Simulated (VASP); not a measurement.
# Y (Fm-3m) in VASP: further runs

Y is run at these levels: PBEsol; tasks: relaxation of cell and atoms, single point.

Everything below comes from runs of VASP 6.6.1. Logs are shortened: lines on timing, memory, paths and dates and some standing lists are left out, and cuts for length are marked.

### Step 1. The cell of the first run

It takes space group Fm-3m (No. 225, cubic). Conventional cell: a = 4.975 Å, b = 4.975 Å, c = 4.975 Å, α = 90.00°, β = 90.00°, γ = 90.00°. Within 4.6 Å of Y (site symmetry m-3m) lie 12 Y at 3.52 Å.

This isn't the form of Y at room conditions, which is hcp.

### Step 2. Relaxation of cell and atoms, PBEsol

File INCAR:

```
ALGO = Normal
EDIFF = 1E-7
EDIFFG = -0.03
ENCUT = 500
GGA = PS
GGA_COMPAT = False
IBRION = 2
ISIF = 3
ISMEAR = -1
LASPH = True
LCHARG = False
LREAL = False
LWAVE = False
NELM = 120
NELMIN = 4
NSW = 80
PREC = Accurate
SIGMA = 0.05
```

File KPOINTS:

```
k-points
0
Gamma
  9 9 9
```

File POSCAR:

```
Y
1.0
    0.0000000000      2.4875994173      2.4875994173
    2.4875994173      0.0000000000      2.4875994173
    2.4875994173      2.4875994173      0.0000000000
Y
1
Direct
    0.0000000000      0.0000000000      0.0000000000
```

Potentials or basis: VASP PAW PBE potentials, release 64 (Y_sv).

On the command line:

```sh
$ cat potpaw_PBE.64/Y_sv/POTCAR > POTCAR
$ mpirun -np 1 vasp_std > vasp.out
```

OUTCAR:

```text
EDIFF = 1E-7
   EDIFFG = -0.03
   ENCUT = 500
   GGA = PS
   IBRION = 2
   ISIF = 3
   ISMEAR = -1
   LASPH = True
   LREAL = False
   NELM = 120
   NELMIN = 4
   NSW = 80
   PREC = Accurate

 ion  position               nearest neighbor table
   1  0.000  0.000  0.000-

  LATTYP: Found a face centered cubic cell.
 ALAT       =     4.9751988346

  Lattice vectors:

 A1 = (   0.0000000000,   2.4875994173,   2.4875994173)
 A2 = (   2.4875994173,   0.0000000000,   2.4875994173)
 A3 = (   2.4875994173,   2.4875994173,   0.0000000000)

Analysis of symmetry for initial positions (statically):
=====================================================================
 Subroutine PRICEL returns:
 Original cell was already a primitive cell.

 Routine SETGRP: Setting up the symmetry group for a
 face centered cubic supercell.

 Subroutine GETGRP returns: Found 48 space group operations
 (whereof 48 operations were pure point group operations)
 out of a pool of 48 trial point group operations.

The static configuration has the point symmetry O_h .

Analysis of symmetry for dynamics (positions and initial velocities):
=====================================================================
 Subroutine PRICEL returns:
 Original cell was already a primitive cell.

 Routine SETGRP: Setting up the symmetry group for a
 face centered cubic supercell.

 Subroutine GETGRP returns: Found 48 space group operations
 (whereof 48 operations were pure point group operations)
 out of a pool of 48 trial point group operations.

The dynamic configuration has the point symmetry O_h .

 Subroutine INISYM returns: Found 48 space group operations
 (whereof 48 operations are pure point group operations),
 and found     1 'primitive' translations

----------------------------------------------------------------------------------------

                                     Primitive cell

  volume of cell :      30.7873

  direct lattice vectors                    reciprocal lattice vectors
     0.000000000  2.487599417  2.487599417    -0.200996992  0.200996992  0.200996992
     2.487599417  0.000000000  2.487599417     0.200996992 -0.200996992  0.200996992
     2.487599417  2.487599417  0.000000000     0.200996992  0.200996992 -0.200996992

  length of vectors
     3.517996834  3.517996834  3.517996834     0.348137002  0.348137002  0.348137002

  position of ions in fractional coordinates (direct lattice)
     0.000000000  0.000000000  0.000000000

  ion indices of the primitive-cell ions
   primitive index   ion index
                 1           1

----------------------------------------------------------------------------------------

 KPOINTS: k-points

Automatic generation of k-mesh.
 Grid dimensions read from file:
 generate k-points for:    9    9    9

 Generating k-lattice:

  Cartesian coordinates                     Fractional coordinates (reciprocal lattice)
    -0.022332999  0.022332999  0.022332999     0.111111111  0.000000000  0.000000000
     0.022332999 -0.022332999  0.022332999     0.000000000  0.111111111  0.000000000
     0.022332999  0.022332999 -0.022332999     0.000000000  0.000000000  0.111111111

  Length of vectors
     0.038681889  0.038681889  0.038681889

  Shift w.r.t. Gamma in fractional coordinates (k-lattice)
     0.000000000  0.000000000  0.000000000

 Subroutine IBZKPT returns following result:
 ===========================================

 Found     35 irreducible k-points:

 Following reciprocal coordinates:
            Coordinates               Weight
  0.000000  0.000000  0.000000      1.000000
  0.111111  0.000000  0.000000      8.000000
  0.222222  0.000000  0.000000      8.000000
  0.333333  0.000000  0.000000      8.000000
  0.444444  0.000000  0.000000      8.000000
  0.111111  0.111111  0.000000      6.000000
[... 16 lines left out ...]
 -0.333333  0.333333  0.000000     12.000000
  0.444444  0.444444  0.000000      6.000000
 [... further k-points ...]
   k-points           NKPTS =     35   k-points in BZ     NKDIM =     35   number of bands    NBANDS=      9
   number of dos      NEDOS =    301   number of ions     NIONS =      1
   total plane-waves  NPLWV =  21952
   dimension x,y,z NGX =    28 NGY =   28 NGZ =   28
   dimension x,y,z NGXF=    56 NGYF=   56 NGZF=   56
   ions per type =               1
   NGX,Y,Z   is equivalent  to a cutoff of  13.23, 13.23, 13.23 a.u.
   NGXF,Y,Z  is equivalent  to a cutoff of  26.46, 26.46, 26.46 a.u.
 SYSTEM =  unknown system
   PREC   = accura    normal or accurate (medium, high low for compatibility)
   ISTART =      0    job   : 0-new  1-cont  2-samecut
   ICHARG =      2    charge: 1-file 2-atom 10-const
   ISPIN  =      1    spin polarized calculation?
   LNONCOLLINEAR =      F non collinear calculations
   LSORBIT =      F    spin-orbit coupling
   LASPH  =      T    aspherical Exc in radial PAW
   ENCUT  =  500.0 eV  36.75 Ry    6.06 a.u.   6.41  6.41  6.41*2*pi/ulx,y,z
   NELM   =    120;   NELMIN=  4; NELMDL= -5     # of ELM steps
   EDIFF  = 0.1E-06   stopping-criterion for ELM
   LREAL  =      F    real-space projection
   EDIFFG = -.3E-01   stopping-criterion for IOM
   NSW    =     80    number of steps for IOM
   IBRION =      2    ionic relax: 0-MD 1-quasi-New 2-CG
   NFREE  =      1    steps in history (QN), initial steepest desc. (CG)
   ISIF   =      3    stress and relaxation
   ISYM   =      2    0-nonsym 1-usesym 2-fastsym
   POTIM  = 0.5000    time-step for ionic-motion
   TEBEG  =    0.0;   TEEND  =   0.0 temperature during run
   PSTRESS=    0.0 pullay stress
   NELECT =      11.0000    total number of electrons
   NUPDOWN=      -1.0000    fix difference up-down
   EMIN   =  10.00;   EMAX   =-10.00  energy-range for DOS
   EFERMI =   0.00;   METHOD = LEGACY
   ISMEAR =    -1;   SIGMA  =   0.05  broadening in eV -4-tet -1-fermi 0-gaus
   EFERMI_NEDOS =   21; number of points for ismear=-14 and -15
   IALGO  =     38    algorithm
   IMIX   =      4    mixing-type and parameters
     AMIX     =   0.40;   BMIX     =  1.00
     AMIX_MAG =   1.60;   BMIX_MAG =  1.00
  volume/ion in A,a.u.               =      30.79       207.76
  Fermi-wavevector in a.u.,A,eV,Ry     =   1.161668  2.195234 18.360682  1.349472
  Thomas-Fermi vector in A             =   2.298237
   LORBIT       =      0    0 simple, 1 ext, 2 COOP (PROOUT), +10 PAW based schemes
   GGA     = PS    functional components
   LHFCALC =     F    Hartree Fock is set to
   AEXX    =    0.0000 exact exchange contribution
   IVDW    =     0    specifies the selected vdW correction
   LEPSILON=     F    determine dielectric tensor
   LRPA    =     F    only Hartree local field effects (RPA)
 conjugate gradient relaxation of ions
 non-spin polarized calculation
  energy-cutoff  :      500.00
  volume of cell :       30.79
 maximum number of plane-waves:       797
 NGX is ok and might be reduce to    28

 number of electron      10.9999999 magnetization

 Free energy of the ion-electron system (eV)
  ---------------------------------------------------
  ext. energy  EPLUGINS =         0.00000000
  ---------------------------------------------------
  free energy    TOTEN  =        -6.80710707 eV

  energy without entropy =       -6.79348684  energy(sigma->0) =       -6.80029696

 E-fermi :   3.2885     XC(G=0):  -9.7874

 val. band max:        3.2835905049   @ k =  -0.4444   0.2222   0.1111
 cond. band min:       3.3074132673   @ k =  -0.3333   0.4444   0.2222
 fundamental gap:      0.0238227625
 Fermi energy:         3.2884891919

 k-point     1 :       0.0000    0.0000    0.0000
  band No.  band energies     occupation
      1     -39.2048      2.00000
      2     -18.8751      2.00000
      3     -18.8751      2.00000
      4     -18.8751      2.00000
      5      -1.6006      2.00000
      6       5.0870      0.00000
      7       5.0870      0.00000
      8       5.0870      0.00000
      9       7.2399      0.00000

 k-point     2 :       0.1111    0.0000    0.0000
  band No.  band energies     occupation
      1     -39.1951      2.00000
      2     -18.9605      2.00000
      3     -18.8857      2.00000
      4     -18.8857      2.00000
      5      -1.2766      2.00000
      6       4.7434      0.00000
      7       5.2302      0.00000
      8       5.2302      0.00000
      9       7.0845      0.00000

 k-point     3 :       0.2222    0.0000    0.0000
  band No.  band energies     occupation
      1     -39.1703      2.00000
      2     -19.1706      2.00000
      3     -18.9124      2.00000
      4     -18.9124      2.00000
      5      -0.4195      2.00000
      6       4.1142      0.00000
      7       5.3782      0.00000
      8       5.3782      0.00000
      9       7.0874      0.00000

 k-point     4 :       0.3333    0.0000    0.0000
  band No.  band energies     occupation
      1     -39.1420      2.00000
      2     -19.3998      2.00000
      3     -18.9424      2.00000
      4     -18.9424      2.00000
      5       0.5806      2.00000
      6       3.7875      0.00009
      7       5.1598      0.00000
      8       5.1598      0.00000
      9       7.8144      0.00000
[... 205 lines left out ...]
 k-point    22 :      -0.4444    0.3333    0.0000
  band No.  band energies     occupation
      1     -39.0974      2.00000
      2     -19.4359      2.00000
      3     -19.2218      2.00000
      4     -19.0722      2.00000
      5       2.0232      2.00000
      6       2.7205      1.99998
      7       4.4530      0.00000
      8       7.0167      0.00000
      9       8.8124      0.00000

 k-point    23 :      -0.3333    0.3333    0.0000
  band No.  band energies     occupation
      1     -39.1002      2.00000
      2     -19.3395      2.00000
      3     -19.3335      2.00000
      4     -19.0346      2.00000
      5       2.6298      2.00000
      6       2.7716      1.99994
      7       3.9978      0.00000
      8       6.4811      0.00000
      9       8.0269      0.00000

 k-point    24 :       0.4444    0.4444    0.0000
  band No.  band energies     occupation
      1     -39.0969      2.00000
      2     -19.5011      2.00000
      3     -19.1120      2.00000
      4     -19.1120      2.00000
      5       1.3767      2.00000
      6       2.3268      2.00000
      7       5.3787      0.00000
      8       8.7664      0.00000
      9       8.8390      0.00000

 [... further k-points ...]
[... 5 lines left out ...]
  --------------------------------------------------------------------------------------
  -------------------------------------------------------------------------------------
  Total        0.0012933      0.0012933      0.0012933     -0.0000000     -0.0000000      0.0000000
  in kB        0.0673051      0.0673051      0.0673051     -0.0000000     -0.0000000      0.0000000
  external PRESSURE =       0.0673051 kB  Pullay stress =       0.0000000 kB

 VOLUME and BASIS-vectors are now :
 -----------------------------------------------------------------------------
  energy-cutoff  :      500.00
  volume of cell :       30.79
      direct lattice vectors                 reciprocal lattice vectors
     0.000000000  2.487599417  2.487599417    -0.200996992  0.200996992  0.200996992
     2.487599417  0.000000000  2.487599417     0.200996992 -0.200996992  0.200996992
     2.487599417  2.487599417  0.000000000     0.200996992  0.200996992 -0.200996992

 POSITION                                       TOTAL-FORCE (eV/Angst)
 -----------------------------------------------------------------------------------
      0.00000      0.00000      0.00000        -0.000000     -0.000000     -0.000000
 -----------------------------------------------------------------------------------
    total drift:                               -0.000000     -0.000000     -0.000000

  FREE ENERGIE OF THE ION-ELECTRON SYSTEM (eV)
  ---------------------------------------------------
  free  energy   TOTEN  =        -6.8071070695 eV

  energy  without entropy=       -6.7934868431  energy(sigma->0) =       -6.80029696

 reached required accuracy - stopping structural energy minimisation
```

Wall time 17 s (1 thread of Intel Xeon 8481C, shared host); peak memory 0.17 GiB.

Results:

| Quantity | Value |
| --- | --- |
| Free energy | -6.8071 eV |
| Pressure after relaxing | 0.0 GPa |
| Band gap on the k mesh | zero (an odd number of electrons rules out a gap without spin polarisation) |

Final structure:
```cif
data_structure
_symmetry_space_group_name_H-M 'P 1'
_symmetry_Int_Tables_number 1
_cell_length_a 3.5180
_cell_length_b 3.5180
_cell_length_c 3.5180
_cell_angle_alpha 60.000
_cell_angle_beta 60.000
_cell_angle_gamma 60.000
_cell_volume 30.79
loop_
_atom_site_label
_atom_site_type_symbol
_atom_site_fract_x
_atom_site_fract_y
_atom_site_fract_z
_atom_site_occupancy
Y1 Y 0.00000 0.00000 0.00000 1
```

Levels at points of the mesh, in eV from the Fermi level:
```csv
k point,band 2,band 3,band 4,band 5,band 6,band 7,band 8,band 9
"(0.00, 0.00, 0.00)",-22.16,-22.16,-22.16,-4.89,1.80,1.80,1.80,3.95
```

Caveat: the PAW data sets were made with another functional, which shifts forces and pressure a little.

### Step 3. Single point, PBEsol

This run uses another cell than the first one, of 30.88 Å³/atom.

File INCAR:

```
SYSTEM = Y
ALGO = Normal ; EDIFF = 1E-6
ENCUT = 500 ; GGA = PS
GGA_COMPAT = .False. ; ISIF = 2
ISMEAR = -1 ; LASPH = .True.
LCHARG = .False. ; LREAL = .False.
LWAVE = .False. ; NBANDS = 12
NELM = 120 ; PREC = Accurate
SIGMA = 0.05
```

File KPOINTS:

```
k-points
0
Gamma
  9 9 9
  0 0 0
```

File POSCAR:

```
Y
1.0
    0.0000000000      2.4901737118      2.4901737118
    2.4901737118      0.0000000000      2.4901737118
    2.4901737118      2.4901737118      0.0000000000
Y
1
Direct
    0.0000000000      0.0000000000      0.0000000000
```

Potentials or basis: VASP PAW PBE potentials, release 64 (Y_sv).

On the command line:

```sh
$ cat potpaw_PBE.64/Y_sv/POTCAR > POTCAR
$ mpirun -np 1 vasp_std > vasp.out
```

Run time: 17 s. Hardware: 1 thread of Intel Xeon 8481C, shared host; peak memory 0.18 GiB.

It converged, with:

```
Free energy            : -6.8071 eV
Pressure               : -0.1 GPa
Band gap on the k mesh : zero (an odd number of electrons rules out a gap without spin polarisation)
```

Levels at points of the mesh, in eV from the Fermi level:
| k point | band 3 | band 4 | band 5 | band 6 | band 7 | band 8 |
| --- | --- | --- | --- | --- | --- | --- |
| (0.00, 0.00, 0.00) | -22.17 | -22.17 | -4.88 | 1.80 | 1.80 | 1.80 |

Caveat: the PAW data sets were made with another functional, which shifts forces and pressure a little.

The gap in the log of VASP goes by the Fermi energy; the results here count the filled bands.